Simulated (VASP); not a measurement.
**Cr: single point with PBE**

Crystal: Cr.

```
CELL_PARAMETERS angstrom
-1.42432 1.42432 1.42432
1.42432 -1.42432 1.42432
1.42432 1.42432 -1.42432
ATOMIC_POSITIONS crystal
Cr 0.00000 0.00000 0.00000
```

```
Program                : VASP 6.6.1
Task                   : single point
Functional             : PBE
Potentials or basis    : VASP PAW PBE potentials, release 64 (Cr_pv)
Cutoff                 : 500 eV
k mesh                 : 5 × 5 × 5
Occupations            : fermi-dirac, width 0.1 eV
Spin                   : no spin polarisation
Dipole correction      : no
Further INCAR settings : ALGO = Normal; EDIFF = 1e-06; NBANDS = 12
```

- Pressure: -1.2 GPa
- Band gap on the k mesh: zero (band 6 reaches 12.49 eV, above the bottom of band 7 at 10.07 eV)

Levels at points of the mesh, in eV from the Fermi level:
```tsv
k point	band 3	band 4	band 5	band 6	band 7	band 8	band 9	band 10
(0.00, 0.00, 0.00)	-42.75	-7.90	-0.94	-0.94	-0.94	1.11	1.11	7.10
```

Wall time 2.2 s on 1 thread of Intel(R) Xeon(R) 6975P-C (Granite Rapids), with other jobs on the host, peak memory 0.11 GiB.

Caveat: the k points lie up to 0.62 Å⁻¹ apart; the run has no spin polarisation. Spin polarisation is off, so any magnetic state and its effect on volume and gap are missing.
